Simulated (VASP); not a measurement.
## CoSi2: single point with PBEsol

Crystal: CoSi2.

```
Co Si
1.0
     0.00000    2.72276    2.72276
     2.72276    0.00000    2.72276
     2.72276    2.72276    0.00000
Co Si
1 2
Cartesian
  -0.0657 0.0000 0.0000
  1.4303 1.3614 1.3614
  4.1530 4.0841 4.0841
```

This cell differs from its parent crystal: atoms displaced along a vibrational mode, the cell strained.

```
Program                : VASP 6.6.1
Task                   : single point
Functional             : PBEsol
Potentials or basis    : VASP PAW PBE potentials, release 64 (Co, Si)
Cutoff                 : 520 eV
k mesh                 : 14 × 14 × 14
Occupations            : gaussian, width 0.15 eV
Spin                   : no spin polarisation
Dipole correction      : no
Further INCAR settings : ALGO = Normal; EDIFF = 1e-07; NBANDS = 16
```

| Property | Result |
| --- | --- |
| Pressure | -10.8 GPa |
| Largest force | 1.250 eV/Å |
| Band gap on the k mesh | zero (an odd number of electrons rules out a gap without spin polarisation) |

Forces on the atoms (eV/Å):
```
Co   1.250  0.000  0.000
Si  -0.625  0.000  0.000
Si  -0.625  0.000  0.000
```

Stress tensor (GPa, compression positive):
```
-11.17   0.00   0.00
  0.00 -10.67   0.00
  0.00   0.00 -10.67
```

Levels at points of the mesh, in eV from the Fermi level:
| k point | band 6 | band 7 | band 8 | band 9 | band 10 | band 11 | band 12 | band 13 |
| --- | --- | --- | --- | --- | --- | --- | --- | --- |
| (0.00, 0.00, 0.00) | -1.78 | 0.28 | 2.97 | 2.97 | 3.27 | 3.44 | 3.62 | 3.62 |
| (0.50, 0.00, 0.00) | -1.60 | -1.54 | -0.41 | -0.36 | 2.34 | 3.26 | 3.41 | 3.90 |
| (0.50, 0.50, 0.00) | -1.91 | -1.84 | -1.77 | -1.25 | 1.35 | 2.83 | 8.45 | 9.10 |
| (0.00, 0.50, 0.50) | -1.81 | -1.81 | -1.76 | -1.27 | 1.34 | 2.82 | 8.57 | 9.06 |

It took 4.7 min on 1 thread of Intel Xeon 8259CL (shared host), peak memory 0.29 GiB.

Caveat: the cell differs from its parent crystal (atoms displaced along a vibrational mode, the cell strained); the cell stands under tension; the PAW data sets were made with another functional, which shifts forces and pressure a little; the run has no spin polarisation. Spin polarisation is off, so any magnetic state and its effect on volume and gap are missing.
